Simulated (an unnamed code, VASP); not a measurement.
# BN in VASP and in the unnamed code

Contents of INCAR:

```
SYSTEM = BN
ALGO     = Normal         ! electronic algorithm
EDIFF    = 1E-6           ! SCF threshold, eV
ENCUT    = 600            ! plane-wave cutoff, eV
GGA      = PE             ! functional
GGA_COMPAT= .FALSE.      
ISIF     = 2              ! what is computed and relaxed
ISMEAR   = 0              ! smearing method
LASPH    = .TRUE.         ! aspherical terms in the spheres
LCHARG   = .FALSE.        ! write CHGCAR
LREAL    = .FALSE.        ! projectors in reciprocal space
LWAVE    = .FALSE.        ! write WAVECAR
NBANDS   = 16             ! bands
NELM     = 120            ! most SCF steps
PREC     = Accurate       ! precision mode
SIGMA    = 0.05           ! smearing width, eV
```

Contents of KPOINTS:

```
k-points
0
G
  10 10 6
  0 0 0
```

File POSCAR:

```
BN
1.0
    0.0000000000     -1.8130010000     -1.8130010000
    0.0000000000      1.8130010000     -1.8130010000
    3.6260020000      0.0000000000      0.0000000000
B N
2 2
Direct
    0.5206839378      0.4793160622      0.5000000000
   -0.0206839378      0.0206839378      0.0000000000
    0.0183770411      0.5183770411      0.2500000000
    0.4816229589     -0.0183770411      0.7500000000
```

Input for the unnamed code:

```yaml
crystal:
  lattice:
    - [0.0, -1.813001, -1.813001]
    - [0.0, 1.813001, -1.813001]
    - [3.626002, 0.0, 0.0]
  atoms:
    - { symbol: B, position: [0.5206839378, 0.4793160622, 0.5] }
    - { symbol: B, position: [-0.0206839378, 0.0206839378, 0.0] }
    - { symbol: "N", position: [0.0183770411, 0.5183770411, 0.25] }
    - { symbol: "N", position: [0.4816229589, -0.0183770411, 0.75] }
basis:
  ecutwfc: 420
kpoints:
  mp_grid: { grid: [10, 10, 6] }
hamiltonian:
  xc: pbe
scf:
  occupations: { method: gaussian, width: 0.05 }
output:
  forces: true
  stress: true
  eigenvalues: true
```

Change from the starting cell: mode 4 (694.6 1/cm) frozen in, largest displacement +0.075 Å.

Alike in both runs: task single point; functional PBE; k mesh 10 × 10 × 6; occupations gaussian, width 0.05 eV; no spin polarisation.

```csv
,VASP,unnamed code
version,VASP 6.6.1,unnamed code
potentials or method,"VASP PAW PBE potentials, release 64 (B, N)","scalar-relativistic, plane waves, PAW"
plane-wave cutoff (eV),600,420
valence electrons in the cell,16,16
```

```tsv
	VASP	unnamed code	unnamed code less VASP
gap on the k mesh at the Fermi level (eV)	4.26	4.27	+0.011
least direct gap on the mesh (eV)	4.33	4.34	+0.010
pressure (GPa)	-0.6	-0.6	+0.05
traceless stress, the component that is largest in VASP (GPa)	1.19	1.18	-0.004
rms of the force components (eV/Å)	0.893	0.892	-0.0005
```

Atom by atom the forces differ by 0.002 eV/Å (rms over components). The functional is the same, so the differences come from potentials, cutoffs and numerics.

Run times:

|  | VASP | unnamed code |
| --- | --- | --- |
| wall time | not given | 1.4 s |
| run on | 1 core | 2 threads |
| processor | AMD EPYC 7R13 (Zen 3) | Arm Neoverse V2 |
| launch command | `mpirun -np 1 vasp_std > vasp.out` | `dft run input.yaml --threads 2 --pin off --max-ram 5120MiB --backend cpu --events-out ev --progress --plain --runs-dir out` |

Each run was timed once on a host shared with other jobs, which can slow it. A time includes anything else that the run computed. The unnamed code was a development build.
